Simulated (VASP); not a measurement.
# InAs in VASP: a series of runs

InAs is run at these levels: PBE+D3(BJ); tasks: single point.

Everything below comes from runs of VASP 6.6.1. Logs are shortened: lines on timing, memory, paths and dates and some standing lists are left out, and cuts for length are marked.

## Step 1: The cell of the first run

The cell holds a slab with vacuum, 4 atoms: a = 4.335 Å, b = 4.335 Å, c = 18.839 Å, α = 90.00°, β = 90.00°, γ = 120.00°.

## Step 2: Single point, PBE+D3(BJ) (layers slid over each other)

File INCAR:

```
  PREC = Accurate
  ENCUT = 400
  EDIFF = 1E-6
  ISMEAR = 0
  SIGMA = 0.05
  LREAL = F
  LASPH = T
  NELM = 120
  ALGO = Normal
  ISIF = 2
  LWAVE = F
  LCHARG = T
  LDIPOL = T
  IDIPOL = 3
  DIPOL = 0.5 0.5 0.384
  GGA = PE
  IVDW = 12
  LELF = T
  LVHAR = T
  LVACPOTAV = T
  NBANDS = 26
  GGA_COMPAT = F
  NELMDL = -8
```

File KPOINTS:

```
Automatic mesh
0
Gamma
  6 6 1
```

File POSCAR:

```
InAs
1.0
    4.3353545871      0.0000000000      0.0000000000
   -2.1676772936      3.7545272069      0.0000000000
    0.0000000000      0.0000000000     18.8390631830
In As
2 2
Direct
    0.3333333333      0.6666666667      0.2744049182
    0.1111111111      1.2222222222      0.5297006059
    0.6666666667      0.3333333333      0.2388653807
    0.4444444444      0.8888888889      0.4941610685
```

Potentials or basis: VASP PAW PBE potentials, release 64 (In_d, As).

Command:

```console
> cat potpaw_PBE.64/In_d/POTCAR potpaw_PBE.64/As/POTCAR > POTCAR
> mpirun -np 1 vasp_std > vasp.out
```

OUTCAR:

```text
PREC = Accurate
   ENCUT = 400
   EDIFF = 1E-6
   ISMEAR = 0
   LREAL = F
   LASPH = T
   NELM = 120
   ISIF = 2
   GGA = PE
   IVDW = 12
   NELMDL = -8
 IVDW          = 12

 ion  position               nearest neighbor table
   1  0.333  0.667  0.274-   3 2.59   3 2.59   3 2.59
   2  0.111  0.222  0.530-   4 2.59   4 2.59   4 2.59
   3  0.667  0.333  0.239-   1 2.59   1 2.59   1 2.59
   4  0.444  0.889  0.494-   2 2.59   2 2.59   2 2.59

  LATTYP: Found a hexagonal cell.
 ALAT       =     4.3353545871
 C/A-ratio  =     4.3454492140

  Lattice vectors:

 A1 = (   4.3353545871,   0.0000000000,   0.0000000000)
 A2 = (  -2.1676772936,   3.7545272069,   0.0000000000)
 A3 = (   0.0000000000,   0.0000000000,  18.8390631830)

Analysis of symmetry for initial positions (statically):
=====================================================================
 Subroutine PRICEL returns:
 Original cell was already a primitive cell.

 Routine SETGRP: Setting up the symmetry group for a
 hexagonal supercell.

 Subroutine GETGRP returns: Found  2 space group operations
 (whereof  2 operations were pure point group operations)
 out of a pool of 24 trial point group operations.

The static configuration has the point symmetry C_1h.

Analysis of symmetry for dynamics (positions and initial velocities):
=====================================================================
 Subroutine PRICEL returns:
 Original cell was already a primitive cell.

 Routine SETGRP: Setting up the symmetry group for a
 hexagonal supercell.

 Subroutine GETGRP returns: Found  2 space group operations
 (whereof  2 operations were pure point group operations)
 out of a pool of 24 trial point group operations.

The dynamic configuration has the point symmetry C_1h.

 Subroutine INISYM returns: Found  2 space group operations
 (whereof  2 operations are pure point group operations),
 and found     1 'primitive' translations

----------------------------------------------------------------------------------------

                                     Primitive cell

  volume of cell :     306.6473

  direct lattice vectors                    reciprocal lattice vectors
     4.335354587  0.000000000  0.000000000     0.230661640  0.133172560  0.000000000
    -2.167677294  3.754527207  0.000000000     0.000000000  0.266345120  0.000000000
     0.000000000  0.000000000 18.839063183     0.000000000  0.000000000  0.053081196

  length of vectors
     4.335354587  4.335354587 18.839063183     0.266345120  0.266345120  0.053081196

  position of ions in fractional coordinates (direct lattice)
     0.333333333  0.666666667  0.274404918
     0.111111111  0.222222222  0.529700606
     0.666666667  0.333333333  0.238865381
     0.444444444  0.888888889  0.494161068

  ion indices of the primitive-cell ions
   primitive index   ion index
                 1           1
                 2           2
                 3           3
                 4           4

----------------------------------------------------------------------------------------

 KPOINTS: Automatic mesh

Automatic generation of k-mesh.
 Grid dimensions read from file:
 generate k-points for:    6    6    1

 Generating k-lattice:

  Cartesian coordinates                     Fractional coordinates (reciprocal lattice)
     0.038443607  0.022195427  0.000000000     0.166666667  0.000000000  0.000000000
     0.000000000  0.044390853  0.000000000     0.000000000  0.166666667  0.000000000
     0.000000000  0.000000000  0.053081196     0.000000000  0.000000000  1.000000000

  Length of vectors
     0.044390853  0.044390853  0.053081196

  Shift w.r.t. Gamma in fractional coordinates (k-lattice)
     0.000000000  0.000000000  0.000000000

 Subroutine IBZKPT returns following result:
 ===========================================

 Found     13 irreducible k-points:

 Following reciprocal coordinates:
            Coordinates               Weight
  0.000000  0.000000  0.000000      1.000000
  0.166667  0.000000  0.000000      4.000000
  0.000000  0.166667  0.000000      2.000000
  0.333333  0.000000  0.000000      4.000000
  0.000000  0.333333  0.000000      2.000000
  0.500000  0.000000  0.000000      2.000000
  0.000000  0.500000  0.000000      1.000000
  0.166667  0.166667  0.000000      4.000000
 -0.333333  0.166667  0.000000      2.000000
  0.333333  0.166667  0.000000      4.000000
 -0.166667  0.500000  0.000000      4.000000
  0.500000  0.333333  0.000000      4.000000
  0.333333  0.333333  0.000000      2.000000
   k-points           NKPTS =     13   k-points in BZ     NKDIM =     13   number of bands    NBANDS=     26
   number of dos      NEDOS =    301   number of ions     NIONS =      4
   total plane-waves  NPLWV =  98784
   dimension x,y,z NGX =    28 NGY =   28 NGZ =  126
   dimension x,y,z NGXF=    56 NGYF=   56 NGZF=  252
   ions per type =               2   2
   NGX,Y,Z   is equivalent  to a cutoff of  10.74, 10.74, 11.12 a.u.
   NGXF,Y,Z  is equivalent  to a cutoff of  21.47, 21.47, 22.24 a.u.
 SYSTEM =  unknown system
   PREC   = accura    normal or accurate (medium, high low for compatibility)
   ISTART =      0    job   : 0-new  1-cont  2-samecut
   ICHARG =      2    charge: 1-file 2-atom 10-const
   ISPIN  =      1    spin polarized calculation?
   LNONCOLLINEAR =      F non collinear calculations
   LSORBIT =      F    spin-orbit coupling
   LASPH  =      T    aspherical Exc in radial PAW
   ENCUT  =  400.0 eV  29.40 Ry    5.42 a.u.   7.07  7.07 30.72*2*pi/ulx,y,z
   NELM   =    120;   NELMIN=  2; NELMDL= -8     # of ELM steps
   EDIFF  = 0.1E-05   stopping-criterion for ELM
   LREAL  =      F    real-space projection
   EDIFFG = 0.1E-04   stopping-criterion for IOM
   NSW    =      0    number of steps for IOM
   IBRION =     -1    ionic relax: 0-MD 1-quasi-New 2-CG
   NFREE  =      0    steps in history (QN), initial steepest desc. (CG)
   ISIF   =      2    stress and relaxation
   ISYM   =      2    0-nonsym 1-usesym 2-fastsym
   POTIM  = 0.5000    time-step for ionic-motion
   TEBEG  =    0.0;   TEEND  =   0.0 temperature during run
   PSTRESS=    0.0 pullay stress
   NELECT =      36.0000    total number of electrons
   NUPDOWN=      -1.0000    fix difference up-down
   EMIN   =  10.00;   EMAX   =-10.00  energy-range for DOS
   EFERMI =   0.00;   METHOD = LEGACY
   ISMEAR =     0;   SIGMA  =   0.05  broadening in eV -4-tet -1-fermi 0-gaus
   EFERMI_NEDOS =   21; number of points for ismear=-14 and -15
   IALGO  =     38    algorithm
   IMIX   =      4    mixing-type and parameters
     AMIX     =   0.40;   BMIX     =  1.00
     AMIX_MAG =   1.60;   BMIX_MAG =  1.00
  volume/ion in A,a.u.               =      76.66       517.34
  Fermi-wavevector in a.u.,A,eV,Ry     =   0.801609  1.514821  8.742791  0.642577
  Thomas-Fermi vector in A             =   1.909129
   LORBIT       =      0    0 simple, 1 ext, 2 COOP (PROOUT), +10 PAW based schemes
   GGA     = PE    functional components
   LHFCALC =     F    Hartree Fock is set to
   AEXX    =    0.0000 exact exchange contribution
   IVDW    =    12    specifies the selected vdW correction
   LEPSILON=     F    determine dielectric tensor
   LRPA    =     F    only Hartree local field effects (RPA)
 non-spin polarized calculation
 Gauss-broadening in eV      SIGMA  =   0.05
  energy-cutoff  :      400.00
  volume of cell :      306.65
 maximum number of plane-waves:      5613
   NGX = 15   NGY = 15   NGZ = 61

 number of electron      35.9999995 magnetization

 dipolmoment           0.000000      0.000000     -0.161482 electrons x Angstroem

 Free energy of the ion-electron system (eV)
  ---------------------------------------------------
  ext. energy  EPLUGINS =         0.00000000
  ---------------------------------------------------
  free energy    TOTEN  =       -13.85790095 eV

  energy without entropy =      -13.85641788  energy(sigma->0) =      -13.85715942

 E-fermi :  -1.2998     XC(G=0):  -4.2167

 val. band max:       -1.3437104518   @ k =   0.0000   0.0000   0.0000
 cond. band min:      -1.2749534821   @ k =   0.0000   0.0000   0.0000
 fundamental gap:      0.0687569697
 Fermi energy:        -1.2997585578

 k-point     1 :       0.0000    0.0000    0.0000
  band No.  band energies     occupation
      1     -16.2440      2.00000
      2     -16.1307      2.00000
      3     -16.1297      2.00000
      4     -16.0456      2.00000
      5     -16.0434      2.00000
      6     -15.4256      2.00000
[... 18 lines left out ...]
     25       2.9602      0.00000
     26       3.6504      0.00000

 k-point     2 :       0.1667    0.0000    0.0000
  band No.  band energies     occupation
      1     -16.2398      2.00000
      2     -16.1393      2.00000
      3     -16.1257      2.00000
      4     -16.0493      2.00000
      5     -16.0353      2.00000
      6     -15.4223      2.00000
[... 18 lines left out ...]
     25       3.5062      0.00000
     26       3.6147      0.00000

 k-point     3 :       0.0000    0.1667    0.0000
  band No.  band energies     occupation
      1     -16.2403      2.00000
      2     -16.1396      2.00000
      3     -16.1251      2.00000
      4     -16.0476      2.00000
      5     -16.0369      2.00000
      6     -15.4225      2.00000
[... 18 lines left out ...]
     25       3.4815      0.00000
     26       3.6025      0.00000

 k-point     4 :       0.3333    0.0000    0.0000
  band No.  band energies     occupation
      1     -16.2434      2.00000
      2     -16.1464      2.00000
      3     -16.1197      2.00000
      4     -16.0569      2.00000
      5     -16.0144      2.00000
      6     -15.4281      2.00000
[... 18 lines left out ...]
     25       4.3948      0.00000
     26       4.9346      0.00000
[... 177 lines left out ...]
      1     -16.2443      2.00000
      2     -16.1463      2.00000
      3     -16.1207      2.00000
      4     -16.0561      2.00000
      5     -16.0098      2.00000
      6     -15.4289      2.00000
[... 18 lines left out ...]
     25       4.4408      0.00000
     26       4.7531      0.00000

 k-point    12 :       0.5000    0.3333    0.0000
  band No.  band energies     occupation
      1     -16.2429      2.00000
      2     -16.1467      2.00000
      3     -16.1210      2.00000
      4     -16.0576      2.00000
      5     -16.0089      2.00000
      6     -15.4284      2.00000
[... 18 lines left out ...]
     25       4.5251      0.00000
     26       4.7447      0.00000

 k-point    13 :       0.3333    0.3333    0.0000
  band No.  band energies     occupation
      1     -16.2390      2.00000
      2     -16.1468      2.00000
      3     -16.1233      2.00000
      4     -16.0551      2.00000
      5     -16.0115      2.00000
      6     -15.4246      2.00000
[... 18 lines left out ...]
     25       4.4080      0.00000
     26       4.7888      0.00000

------------------------ aborting loop because EDIFF is reached ----------------------------------------

 Edisp (eV)   -0.68810

 E8    (eV) :    -0.3260

  FORCE on cell =-STRESS in cart. coord.  units (eV):
  Direction    XX          YY          ZZ          XY          YZ          ZX
  --------------------------------------------------------------------------------------
  -------------------------------------------------------------------------------------
  Total       0.03918     0.04979    -0.78707    -0.00000    -0.16239     0.00000
  in kB       0.20470     0.26014    -4.11230    -0.00000    -0.84847     0.00000
  external pressure =       -1.22 kB  Pullay stress =        0.00 kB

 VOLUME and BASIS-vectors are now :
 -----------------------------------------------------------------------------
  energy-cutoff  :      400.00
  volume of cell :      306.65
      direct lattice vectors                 reciprocal lattice vectors
     4.335354587  0.000000000  0.000000000     0.230661640  0.133172560  0.000000000
    -2.167677294  3.754527207  0.000000000     0.000000000  0.266345120  0.000000000
     0.000000000  0.000000000 18.839063183     0.000000000  0.000000000  0.053081196

 POSITION                                       TOTAL-FORCE (eV/Angst)
 -----------------------------------------------------------------------------------
     -0.00000      2.50302      5.16953        -0.000000      0.015097      0.191708
     -0.00000      0.83434      9.97906        -0.000000      0.015933     -0.057243
      2.16768      1.25151      4.50000        -0.000000      0.023359     -0.019469
     -0.00000      3.33736      9.30953         0.000000     -0.054389     -0.114996
 -----------------------------------------------------------------------------------
    total drift:                                0.000003     -0.000782     -0.001002

  FREE ENERGIE OF THE ION-ELECTRON SYSTEM (eV)
  ---------------------------------------------------
  free  energy   TOTEN  =       -14.5460027216 eV

  energy  without entropy=      -14.5445196475  energy(sigma->0) =      -14.54526118

 vacuum level on the upper side and lower side of the slab         2.341         4.136
```

It took 1.7 min on 1 thread of Intel Xeon (Emerald Rapids), shared host; peak memory 0.34 GiB.

What came out:

* Free energy: -14.5460 eV
* Largest force: 0.192 eV/Å
* Band gap on the k mesh: 0.07 eV
* Dispersion energy per atom: -0.172 eV

Forces on the atoms (eV/Å):
```
In   0.000  0.015  0.192
In   0.000  0.016 -0.057
As   0.000  0.023 -0.019
As   0.000 -0.054 -0.115
```

Caveat: the cell differs from its parent crystal (layers slid over each other); semilocal functionals underestimate gaps, and a narrow one can read as zero; spin-orbit coupling is left out, which moves the levels of the heavy elements.

## Step 3: Single point, PBE+D3(BJ) (layers slid over each other)

File INCAR:

```
SYSTEM = InAs
ALGO     = Normal         ! electronic algorithm
DIPOL    = 0.5 0.5 0.384
EDIFF    = 1E-6           ! SCF threshold, eV
ENCUT    = 400            ! plane-wave cutoff, eV
GGA      = PE             ! functional
GGA_COMPAT= .FALSE.      
IDIPOL   = 3            
ISIF     = 2              ! what is computed and relaxed
ISMEAR   = 0              ! smearing method
IVDW     = 12             ! dispersion correction
LASPH    = .TRUE.         ! aspherical terms in the spheres
LCHARG   = .TRUE.         ! write CHGCAR
LDIPOL   = .TRUE.       
LELF     = .TRUE.         ! ELF
LREAL    = .FALSE.        ! projectors in reciprocal space
LVACPOTAV= .TRUE.       
LVHAR    = .TRUE.       
LWAVE    = .FALSE.        ! write WAVECAR
NBANDS   = 26             ! bands
NELM     = 120            ! most SCF steps
NELMDL   = -8           
PREC     = Accurate       ! precision mode
SIGMA    = 0.05           ! smearing width, eV
```

File KPOINTS:

```
k-points
0
G
  6 6 1
  0 0 0
```

File POSCAR:

```
InAs
1.0
    4.3353545871      0.0000000000      0.0000000000
   -2.1676772936      3.7545272069      0.0000000000
    0.0000000000      0.0000000000     18.8390631830
In As
2 2
Direct
    0.3333333333      0.6666666667      0.2744049182
    0.4444444444      1.2222222222      0.5297006059
    0.6666666667      0.3333333333      0.2388653807
    0.7777777778      0.8888888889      0.4941610685
```

Potentials or basis: VASP PAW PBE potentials, release 64 (In_d, As).

Command:

```console
> cat potpaw_PBE.64/In_d/POTCAR potpaw_PBE.64/As/POTCAR > POTCAR
> mpirun -np 1 vasp_std > vasp.out
```

OUTCAR:

```text
SYSTEM = InAs
   EDIFF = 1E-6
   ENCUT = 400
   GGA = PE
   ISIF = 2
   ISMEAR = 0
   IVDW = 12
   LASPH = .TRUE.
   LREAL = .FALSE.
   NELM = 120
   NELMDL = -8
   PREC = Accurate
 IVDW          = 12

 ion  position               nearest neighbor table
   1  0.333  0.667  0.274-   3 2.59   3 2.59   3 2.59
   2  0.444  0.222  0.530-   4 2.59   4 2.59   4 2.59
   3  0.667  0.333  0.239-   1 2.59   1 2.59   1 2.59
   4  0.778  0.889  0.494-   2 2.59   2 2.59   2 2.59

[... 569 lines left out ...]
  Direction    XX          YY          ZZ          XY          YZ          ZX
  --------------------------------------------------------------------------------------
  -------------------------------------------------------------------------------------
  Total      -0.06433    -0.00855    -0.66595    -0.04831    -0.02412    -0.04177
  in kB      -0.33612    -0.04466    -3.47949    -0.25241    -0.12601    -0.21825
  external pressure =       -1.29 kB  Pullay stress =        0.00 kB

 VOLUME and BASIS-vectors are now :
 -----------------------------------------------------------------------------
  energy-cutoff  :      400.00
  volume of cell :      306.65
      direct lattice vectors                 reciprocal lattice vectors
     4.335354587  0.000000000  0.000000000     0.230661640  0.133172560  0.000000000
    -2.167677294  3.754527207  0.000000000     0.000000000  0.266345120  0.000000000
     0.000000000  0.000000000 18.839063183     0.000000000  0.000000000  0.053081196

 POSITION                                       TOTAL-FORCE (eV/Angst)
 -----------------------------------------------------------------------------------
     -0.00000      2.50302      5.16953         0.012421      0.007171      0.138124
      1.44512      0.83434      9.97906         0.012106      0.006990     -0.040623
      2.16768      1.25151      4.50000        -0.000742     -0.000429      0.003559
      1.44512      3.33736      9.30953        -0.023785     -0.013733     -0.101061
 -----------------------------------------------------------------------------------
    total drift:                                0.000330      0.000191     -0.001157

  FREE ENERGIE OF THE ION-ELECTRON SYSTEM (eV)
  ---------------------------------------------------
  free  energy   TOTEN  =       -14.5304383723 eV

  energy  without entropy=      -14.5296687522  energy(sigma->0) =      -14.53005356

 vacuum level on the upper side and lower side of the slab         2.373         4.108
```

It took 2.6 min on 1 thread of Intel Xeon (Emerald Rapids), shared host; peak memory 0.34 GiB.

Results:

```yaml
Free_energy: -14.5304 eV
Largest_force: 0.139 eV/Å
Band_gap_on_the_k_mesh: 0.10 eV
Dispersion_energy_per_atom: -0.172 eV
```

Forces in eV/Å, atoms in the order of the input:
```
In   0.012  0.007  0.138
In   0.012  0.007 -0.041
As  -0.001  0.000  0.004
As  -0.024 -0.014 -0.101
```

Levels at points of the mesh, in eV from the valence-band top:
```tsv
k point	band 15	band 16	band 17	band 18	band 19	band 20	band 21	band 22
(0.00, 0.00, 0.00)	-0.79	-0.78	0.00	0.00	0.10	0.85	2.39	3.82
(0.50, 0.00, 0.00)	-2.02	-1.33	-1.24	-0.41	0.83	1.74	1.97	2.78
(0.00, 0.50, 0.00)	-2.02	-1.30	-1.22	-0.49	0.84	1.76	1.98	2.82
```

Caveat: the cell differs from its parent crystal (layers slid over each other); semilocal functionals underestimate gaps, and a narrow one can read as zero; spin-orbit coupling is left out, which moves the levels of the heavy elements.

(Continued in part 2 of 2.)
